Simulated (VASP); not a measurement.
## CaF2: single point with PBE

Crystal: CaF2.

```
CELL_PARAMETERS angstrom
0.00000 2.75551 2.75551
2.75551 0.00000 2.75551
2.75551 2.75551 0.00000
ATOMIC_POSITIONS crystal
Ca 0.00000 0.00000 0.00000
F 0.25000 0.25000 0.25000
F 0.75000 0.75000 0.75000
```

| Property | Result |
| --- | --- |
| Program | VASP 6.6.1 |
| Task | single point |
| Functional | PBE |
| Potentials or basis | VASP PAW PBE potentials, release 64 (Ca_sv, F) |
| Cutoff | 600 eV |
| k mesh | 8 × 8 × 8 |
| Occupations | gaussian, width 0.02 eV |
| Spin | no spin polarisation |
| Dipole correction | no |
| Further INCAR settings | ALGO = Normal; EDIFF = 1e-06; NBANDS = 19 |

* Pressure: 0.2 GPa
* Band gap on the k mesh: 7.12 eV (least direct gap 7.37 eV)

Levels at points of the mesh, in eV from the valence-band top:
| k point | band 10 | band 11 | band 12 | band 13 | band 14 | band 15 |
| --- | --- | --- | --- | --- | --- | --- |
| (0.00, 0.00, 0.00) | -0.25 | -0.25 | -0.25 | 7.12 | 9.06 | 9.06 |
| (0.50, 0.00, 0.00) | -1.20 | -0.82 | -0.82 | 9.26 | 9.26 | 9.57 |
| (0.50, 0.50, 0.00) | -0.35 | -0.35 | 0.00 | 8.04 | 9.36 | 9.94 |

It took 20 s on 1 thread of AMD EPYC 7R13 Processor (Zen 3), with other jobs on the host, peak memory 0.15 GiB.

A k mesh can miss the band edges.
